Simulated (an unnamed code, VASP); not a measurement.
**InSb in VASP and in the unnamed code**

The input INCAR:

```
PREC     = Accurate       # precision mode
ENCUT    = 400            # plane-wave cutoff, eV
EDIFF    = 1E-6           # SCF threshold, eV
ISMEAR   = 0              # smearing method
SIGMA    = 0.05           # smearing width, eV
LREAL    = F              # projectors in reciprocal space
LASPH    = T              # aspherical terms in the spheres
NELM     = 120            # most SCF steps
ALGO     = Normal         # electronic algorithm
ISIF     = 2              # what is computed and relaxed
LWAVE    = F              # write WAVECAR
LCHARG   = T              # write CHGCAR
LDIPOL   = T            
IDIPOL   = 3            
DIPOL    = 0.5 0.5 0.234
GGA      = PE             # functional
IVDW     = 12             # dispersion correction
LELF     = T              # ELF
LVHAR    = T            
LVACPOTAV= T            
NBANDS   = 16             # bands
GGA_COMPAT= F            
NELMDL   = -8
```

Contents of KPOINTS:

```
Automatic mesh
0
Gamma
  6 6 1
```

Contents of POSCAR:

```
InSb
1.0
    4.6453220953      0.0000000000      0.0000000000
   -2.3226610477      4.0229669433      0.0000000000
    0.0000000000      0.0000000000     18.7745578568
In Sb
1 1
Direct
    0.3333333333      0.6666666667      0.2543100026
    0.6666666667      0.3333333333      0.2130542850
```

Input for the unnamed code:

```yaml
crystal:
  lattice:
    - [4.6453219063, 0.0, 0.0]
    - [-2.3226609532, 4.0229667796, 0.0]
    - [0.0, 0.0, 18.7745581424]
  atoms:
    - { symbol: In, position: [0.3333333333, 0.6666666667, 0.2543100139] }
    - { symbol: Sb, position: [0.6666666667, 0.3333333333, 0.2130542817] }
basis:
  ecutwfc: 420
kpoints:
  mp_grid: { grid: [6, 6, 1] }
hamiltonian:
  xc: pbe
  pseudopotentials: { kind: paw, paw: { folder: soft_1 } }
  dispersion: d3bj
scf:
  occupations: { method: gaussian, width: 0.05 }
output:
  forces: true
  eigenvalues: true
  write_density: true
  write_potential: true
  elf: true
  volumetric_format: npy
efield:
  axis: 3
  dipole_correction: true
  ramp_width: 0.04
```

Alike in both runs: task single point; functional PBE; dispersion D3(BJ); k mesh 6 × 6 × 1; occupations gaussian, width 0.05 eV; no spin polarisation.

|  | VASP | unnamed code |
| --- | --- | --- |
| version | VASP 6.6.1 | unnamed code |
| potentials or method | VASP PAW PBE potentials, release 64 (In_d, Sb), cutoff 400 eV | scalar-relativistic, plane waves, PAW |
| valence electrons in the cell | 18 | 28 |

The unnamed code gave:

* gap on the k mesh at the Fermi level (eV): 0.76
* least direct gap on the mesh (eV): 0.76
* rms of the force components (eV/Å): 0.007

Task: What did VASP give for the same quantities?

Result: gap on the k mesh at the Fermi level (eV): 0.74; least direct gap on the mesh (eV): 0.74; rms of the force components (eV/Å): 0.008.

Atom by atom the forces differ by 0.001 eV/Å (rms over components). VASP's potentials hold 18 valence electrons a cell and the unnamed code's 28, so a difference there can come from the potentials and not from the codes.

Neither program's run includes spin-orbit coupling.

Cost of the runs:

- unnamed code: 5.5 s of wall time on 1 thread of an Arm Neoverse V2, started by `dft run input.yaml --threads 1 --pin off --max-ram 3072MiB --backend cpu --events-out ev --progress --plain --runs-dir out`.

Each time is that of a single run on a host shared with other jobs, which can slow it. A run may also have computed things that aren't shown. The unnamed code was a development build.
